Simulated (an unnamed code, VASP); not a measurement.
One calculation of MgSe, two programs

```xyz
2
Lattice="0.0000 2.7255 2.7255 2.7255 0.0000 2.7255 2.7255 2.7255 0.0000" Properties=species:S:1:pos:R:3 pbc="T T T"
Mg    0.0000    0.0000    0.0000
Se    2.7255    2.7255    2.7255
```

Alike in both runs: task single point; functional PBE; k mesh 4 × 4 × 4; occupations fermi-dirac, width 0.02 eV; no spin polarisation.

|  | VASP | unnamed code |
| --- | --- | --- |
| version | VASP 6.6.1 | unnamed code |
| potentials or method | VASP PAW PBE potentials, release 64 (Mg, Se), cutoff 600 eV | all-electron LAPW, scalar-relativistic |

```tsv
	VASP	unnamed code	unnamed code less VASP
gap on the k mesh at the Fermi level (eV)	1.77	1.79	+0.018
pressure (GPa)	2.3	2.4	+0.11
```

The unnamed code ran all-electron here, and VASP with PAW potentials.

The k mesh is coarse, so the values compare programs but aren't converged.
